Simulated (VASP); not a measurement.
# Br (Cmce) in VASP: single point with LDA

Aim: the single point of Br with LDA.

Everything below comes from runs of VASP 6.6.1. Logs are shortened: lines on timing, memory, paths and dates and some standing lists are left out, and cuts for length are marked.

## 1. The cell of the first run

It takes space group Cmce (No. 64, orthorhombic). Conventional cell: a = 6.912 Å, b = 4.054 Å, c = 8.799 Å, α = 90.00°, β = 90.00°, γ = 90.00°. Br (site symmetry m) has 3 Br at 2.49 to 3.04 Å within 3.3 Å.

## 2. Single point, LDA (30.82 Å³/atom)

Contents of INCAR:

```
SYSTEM = Br
PREC     = Accurate       ! precision mode
ENCUT    = 500            ! plane-wave cutoff, eV
EDIFF    = 1E-6           ! SCF threshold, eV
ISMEAR   = -1             ! smearing method
SIGMA    = 0.05           ! smearing width, eV
LREAL    = .FALSE.        ! projectors in reciprocal space
LASPH    = .TRUE.         ! aspherical terms in the spheres
NELM     = 120            ! most SCF steps
ALGO     = Normal         ! electronic algorithm
ISIF     = 2              ! what is computed and relaxed
LWAVE    = .FALSE.        ! write WAVECAR
LCHARG   = .FALSE.        ! write CHGCAR
NBANDS   = 22             ! bands
GGA_COMPAT= .FALSE.
```

Contents of KPOINTS:

```
regular mesh
0
G
  9 9 4
  0 0 0
```

Contents of POSCAR:

```
Br
1.0
    3.4562207424     -2.0268613671      0.0000000000
    3.4562207424      2.0268613671      0.0000000000
    0.0000000000      0.0000000000      8.7994433975
Br
4
Direct
    0.8406697336      0.1593302664      0.1209213117
    0.6593302664      0.3406697336      0.6209213117
    0.1593302664      0.8406697336      0.8790786883
    0.3406697336      0.6593302664      0.3790786883
```

Potentials or basis: VASP PAW LDA potentials, release 64 (Br).

Launch:

```sh
> cat potpaw_LDA.64/Br/POTCAR > POTCAR
> mpirun -np 1 vasp_std > vasp.out
```

OUTCAR:

```text
SYSTEM = Br
   PREC = Accurate
   ENCUT = 500
   EDIFF = 1E-6
   ISMEAR = -1
   LREAL = .FALSE.
   LASPH = .TRUE.
   NELM = 120
   ISIF = 2

 ion  position               nearest neighbor table
   1  0.841  0.159  0.121-   3 2.49
   2  0.659  0.341  0.621-   4 2.49
   3  0.159  0.841  0.879-   1 2.49
   4  0.341  0.659  0.379-   2 2.49

  LATTYP: Found a base centered orthorhombic cell.
 ALAT       =     4.0537227342
 B/A-ratio  =     1.7052082587
 C/A-ratio  =     2.1707067736

  Lattice vectors:

 A1 = (  -3.4562207424,  -2.0268613671,   0.0000000000)
 A2 = (   3.4562207424,  -2.0268613671,   0.0000000000)
 A3 = (   0.0000000000,   0.0000000000,   8.7994433975)

Analysis of symmetry for initial positions (statically):
=====================================================================
 Subroutine PRICEL returns:
 Original cell was already a primitive cell.

 Routine SETGRP: Setting up the symmetry group for a
 base centered orthorhombic supercell.

 Subroutine GETGRP returns: Found  8 space group operations
 (whereof  4 operations were pure point group operations)
 out of a pool of  8 trial point group operations.

The static configuration has the point symmetry C_2h.
 The point group associated with its full space group is D_2h.

Analysis of symmetry for dynamics (positions and initial velocities):
=====================================================================
 Subroutine PRICEL returns:
 Original cell was already a primitive cell.

 Routine SETGRP: Setting up the symmetry group for a
 base centered orthorhombic supercell.

 Subroutine GETGRP returns: Found  8 space group operations
 (whereof  4 operations were pure point group operations)
 out of a pool of  8 trial point group operations.

The dynamic configuration has the point symmetry C_2h.
 The point group associated with its full space group is D_2h.

 Subroutine INISYM returns: Found  8 space group operations
 (whereof  4 operations are pure point group operations),
 and found     1 'primitive' translations

----------------------------------------------------------------------------------------

                                     Primitive cell

  volume of cell :     123.2851

  direct lattice vectors                    reciprocal lattice vectors
     3.456220742 -2.026861367  0.000000000     0.144666686 -0.246686827  0.000000000
     3.456220742  2.026861367  0.000000000     0.144666686  0.246686827  0.000000000
     0.000000000  0.000000000  8.799443397     0.000000000  0.000000000  0.113643552

  length of vectors
     4.006697995  4.006697995  8.799443397     0.285976993  0.285976993  0.113643552

  position of ions in fractional coordinates (direct lattice)
     0.840669734  0.159330266  0.120921312
     0.659330266  0.340669734  0.620921312
     0.159330266  0.840669734  0.879078688
     0.340669734  0.659330266  0.379078688

  ion indices of the primitive-cell ions
   primitive index   ion index
                 1           1
                 2           2
                 3           3
                 4           4

----------------------------------------------------------------------------------------

 KPOINTS: regular mesh

Automatic generation of k-mesh.
 Grid dimensions read from file:
 generate k-points for:    9    9    4

 Generating k-lattice:

  Cartesian coordinates                     Fractional coordinates (reciprocal lattice)
     0.016074076 -0.027409647  0.000000000     0.111111111  0.000000000  0.000000000
     0.016074076  0.027409647  0.000000000     0.000000000  0.111111111  0.000000000
     0.000000000  0.000000000  0.028410888     0.000000000  0.000000000  0.250000000

  Length of vectors
     0.031775221  0.031775221  0.028410888

  Shift w.r.t. Gamma in fractional coordinates (k-lattice)
     0.000000000  0.000000000  0.000000000

 Subroutine IBZKPT returns following result:
 ===========================================

 Found     75 irreducible k-points:

 Following reciprocal coordinates:
            Coordinates               Weight
  0.000000  0.000000  0.000000      1.000000
  0.111111 -0.000000  0.000000      4.000000
  0.222222  0.000000  0.000000      4.000000
  0.333333  0.000000  0.000000      4.000000
  0.444444  0.000000  0.000000      4.000000
  0.111111  0.111111  0.000000      2.000000
[... 16 lines left out ...]
 -0.333333  0.333333  0.000000      2.000000
  0.444444  0.444444  0.000000      2.000000
 [... further k-points ...]
   k-points           NKPTS =     75   k-points in BZ     NKDIM =     75   number of bands    NBANDS=     22
   number of dos      NEDOS =    301   number of ions     NIONS =      4
   total plane-waves  NPLWV =  57600
   dimension x,y,z NGX =    30 NGY =   30 NGZ =   64
   dimension x,y,z NGXF=    60 NGYF=   60 NGZF=  128
   ions per type =               4
   NGX,Y,Z   is equivalent  to a cutoff of  12.45, 12.45, 12.09 a.u.
   NGXF,Y,Z  is equivalent  to a cutoff of  24.90, 24.90, 24.18 a.u.
 SYSTEM =  Br
   PREC   = accura    normal or accurate (medium, high low for compatibility)
   ISTART =      0    job   : 0-new  1-cont  2-samecut
   ICHARG =      2    charge: 1-file 2-atom 10-const
   ISPIN  =      1    spin polarized calculation?
   LNONCOLLINEAR =      F non collinear calculations
   LSORBIT =      F    spin-orbit coupling
   LASPH  =      T    aspherical Exc in radial PAW
   ENCUT  =  500.0 eV  36.75 Ry    6.06 a.u.   7.31  7.31 16.04*2*pi/ulx,y,z
   NELM   =    120;   NELMIN=  2; NELMDL= -5     # of ELM steps
   EDIFF  = 0.1E-05   stopping-criterion for ELM
   LREAL  =      F    real-space projection
   EDIFFG = 0.1E-04   stopping-criterion for IOM
   NSW    =      0    number of steps for IOM
   IBRION =     -1    ionic relax: 0-MD 1-quasi-New 2-CG
   NFREE  =      0    steps in history (QN), initial steepest desc. (CG)
   ISIF   =      2    stress and relaxation
   ISYM   =      2    0-nonsym 1-usesym 2-fastsym
   POTIM  = 0.5000    time-step for ionic-motion
   TEBEG  =    0.0;   TEEND  =   0.0 temperature during run
   PSTRESS=    0.0 pullay stress
   NELECT =      28.0000    total number of electrons
   NUPDOWN=      -1.0000    fix difference up-down
   EMIN   =  10.00;   EMAX   =-10.00  energy-range for DOS
   EFERMI =   0.00;   METHOD = LEGACY
   ISMEAR =    -1;   SIGMA  =   0.05  broadening in eV -4-tet -1-fermi 0-gaus
   EFERMI_NEDOS =   21; number of points for ismear=-14 and -15
   IALGO  =     38    algorithm
   IMIX   =      4    mixing-type and parameters
     AMIX     =   0.40;   BMIX     =  1.00
     AMIX_MAG =   1.60;   BMIX_MAG =  1.00
  volume/ion in A,a.u.               =      30.82       207.99
  Fermi-wavevector in a.u.,A,eV,Ry     =   0.998828  1.887511 13.573946  0.997657
  Thomas-Fermi vector in A             =   2.131077
   LORBIT       =      0    0 simple, 1 ext, 2 COOP (PROOUT), +10 PAW based schemes
   GGA     = CA    functional components
   LHFCALC =     F    Hartree Fock is set to
   AEXX    =    0.0000 exact exchange contribution
   IVDW    =     0    specifies the selected vdW correction
   LEPSILON=     F    determine dielectric tensor
   LRPA    =     F    only Hartree local field effects (RPA)
 non-spin polarized calculation
  energy-cutoff  :      500.00
  volume of cell :      123.29
 maximum number of plane-waves:      3159
 NGX is ok and might be reduce to    30

 number of electron      28.0000001 magnetization

 Free energy of the ion-electron system (eV)
  ---------------------------------------------------
  ext. energy  EPLUGINS =         0.00000000
  ---------------------------------------------------
  free energy    TOTEN  =        -8.34369027 eV

  energy without entropy =       -8.34367215  energy(sigma->0) =       -8.34368121

 E-fermi :   0.7983     XC(G=0):  -8.8027

 val. band max:        0.4322244507   @ k =   0.0000   0.0000   0.0000
 cond. band min:       1.2267741874   @ k =  -0.4444   0.4444   0.0000
 fundamental gap:      0.7945497367
 Fermi energy:         0.7983408309

 k-point     1 :       0.0000    0.0000    0.0000
  band No.  band energies     occupation
      1     -15.3202      2.00000
      2     -14.5699      2.00000
      3     -13.5694      2.00000
      4     -12.3078      2.00000
      5      -4.5983      2.00000
      6      -2.9496      2.00000
[... 14 lines left out ...]
     21       9.7803      0.00000
     22      10.5736      0.00000

 k-point     2 :       0.1111   -0.0000    0.0000
  band No.  band energies     occupation
      1     -15.2668      2.00000
      2     -14.5521      2.00000
      3     -13.5311      2.00000
      4     -12.3499      2.00000
      5      -4.5815      2.00000
      6      -3.1139      2.00000
[... 14 lines left out ...]
     21       9.7227      0.00000
     22       9.8443      0.00000

 k-point     3 :       0.2222    0.0000    0.0000
  band No.  band energies     occupation
      1     -15.1180      2.00000
      2     -14.5133      2.00000
      3     -13.4238      2.00000
      4     -12.4719      2.00000
      5      -4.5775      2.00000
      6      -3.5998      2.00000
[... 14 lines left out ...]
     21       9.4502      0.00000
     22       9.6769      0.00000

 k-point     4 :       0.3333    0.0000    0.0000
  band No.  band energies     occupation
      1     -14.9088      2.00000
      2     -14.4950      2.00000
      3     -13.2668      2.00000
      4     -12.6568      2.00000
      5      -4.6504      2.00000
      6      -4.1636      2.00000
[... 14 lines left out ...]
     21       9.6632      0.00000
     22      10.5936      0.00000

 k-point     5 :       0.4444    0.0000    0.0000
  band No.  band energies     occupation
      1     -14.6971      2.00000
      2     -14.5483      2.00000
      3     -13.0789      2.00000
      4     -12.8704      2.00000
      5      -4.7008      2.00000
      6      -4.5576      2.00000
[... 14 lines left out ...]
     21      10.7184      0.00000
     22      11.0884      0.00000

 k-point     6 :       0.1111    0.1111    0.0000
  band No.  band energies     occupation
      1     -15.2898      2.00000
      2     -14.5478      2.00000
      3     -13.5440      2.00000
      4     -12.3010      2.00000
      5      -4.5691      2.00000
      6      -2.9777      2.00000
[... 14 lines left out ...]
     21       9.9113      0.00000
     22      10.1365      0.00000

 k-point     7 :       0.2222    0.1111    0.0000
  band No.  band energies     occupation
      1     -15.2111      2.00000
      2     -14.5130      2.00000
      3     -13.4847      2.00000
      4     -12.3400      2.00000
      5      -4.5330      2.00000
      6      -3.1674      2.00000
[... 324 lines left out ...]
      6      -3.1258      2.00000
[... 14 lines left out ...]
     21       9.6911      0.00000
     22       9.7989      0.00000

 k-point    21 :       0.4444    0.3333    0.0000
  band No.  band energies     occupation
      1     -15.0427      2.00000
      2     -14.3974      2.00000
      3     -13.3458      2.00000
      4     -12.3114      2.00000
      5      -4.3795      2.00000
      6      -3.2984      2.00000
[... 14 lines left out ...]
     21       9.7866      0.00000
     22       9.8152      0.00000

 k-point    22 :      -0.4444    0.3333    0.0000
  band No.  band energies     occupation
      1     -14.9161      2.00000
      2     -14.3942      2.00000
      3     -13.2583      2.00000
      4     -12.4625      2.00000
      5      -4.4306      2.00000
      6      -3.7508      2.00000
[... 14 lines left out ...]
     21       9.6432      0.00000
     22       9.9604      0.00000

 k-point    23 :      -0.3333    0.3333    0.0000
  band No.  band energies     occupation
      1     -14.7686      2.00000
      2     -14.4434      2.00000
      3     -13.1480      2.00000
      4     -12.6801      2.00000
      5      -4.5518      2.00000
      6      -4.2501      2.00000
[... 14 lines left out ...]
     21      10.2593      0.00000
     22      10.8748      0.00000

 k-point    24 :       0.4444    0.4444    0.0000
  band No.  band energies     occupation
      1     -15.0558      2.00000
      2     -14.3801      2.00000
      3     -13.3497      2.00000
      4     -12.2512      2.00000
      5      -4.3379      2.00000
      6      -3.4297      2.00000
[... 14 lines left out ...]
     21      10.3450      0.00000
     22      10.4601      0.00000

 [... further k-points ...]

------------------------ aborting loop because EDIFF is reached ----------------------------------------

  FORCE on cell =-STRESS in cart. coord.  units (eV):
  Direction    XX          YY          ZZ          XY          YZ          ZX
  --------------------------------------------------------------------------------------
  -------------------------------------------------------------------------------------
  Total       -0.5451279     -2.9269431     -5.2215286      0.0000000      0.0000000      0.0000000
  in kB       -7.0843224    -38.0376908    -67.8574495      0.0000000      0.0000000      0.0000000
  external PRESSURE =     -37.6598209 kB  Pullay stress =       0.0000000 kB

 VOLUME and BASIS-vectors are now :
 -----------------------------------------------------------------------------
  energy-cutoff  :      500.00
  volume of cell :      123.29
      direct lattice vectors                 reciprocal lattice vectors
     3.456220742 -2.026861367  0.000000000     0.144666686 -0.246686827  0.000000000
     3.456220742  2.026861367  0.000000000     0.144666686  0.246686827  0.000000000
     0.000000000  0.000000000  8.799443397     0.000000000  0.000000000  0.113643552

 POSITION                                       TOTAL-FORCE (eV/Angst)
 -----------------------------------------------------------------------------------
      3.45622     -1.38098      1.06404         0.000000     -0.350945     -0.354867
      3.45622     -0.64588      5.46376         0.000000      0.350945     -0.354867
      3.45622      1.38098      7.73540         0.000000      0.350945      0.354867
      3.45622      0.64588      3.33568         0.000000     -0.350945      0.354867
 -----------------------------------------------------------------------------------
    total drift:                                0.000000      0.000000      0.000000

  FREE ENERGIE OF THE ION-ELECTRON SYSTEM (eV)
  ---------------------------------------------------
  free  energy   TOTEN  =        -8.3436902747 eV

  energy  without entropy=       -8.3436721484  energy(sigma->0) =       -8.34368121
```

Wall time 3.4 min (1 thread of Intel Xeon 8481C, shared host); peak memory 0.27 GiB.

Results:

* Free energy: -8.3437 eV
* Pressure: -3.8 GPa
* Largest force: 0.499 eV/Å
* Band gap on the k mesh: 0.79 eV (least direct gap 0.92 eV)

Forces in eV/Å, atoms in the order of the input:
```
Br   0.000 -0.351 -0.355
Br   0.000  0.351 -0.355
Br   0.000  0.351  0.355
Br   0.000 -0.351  0.355
```

Levels at points of the mesh, in eV from the valence-band top:
| k point | band 12 | band 13 | band 14 | band 15 | band 16 | band 17 |
| --- | --- | --- | --- | --- | --- | --- |
| (0.00, 0.00, 0.00) | -0.73 | -0.46 | 0.00 | 0.92 | 1.92 | 5.63 |
| (0.00, 0.00, 0.50) | -1.00 | -0.19 | -0.19 | 1.19 | 1.19 | 6.29 |

Caveat: the stress differs along the axes, from -7 to -1 GPa.
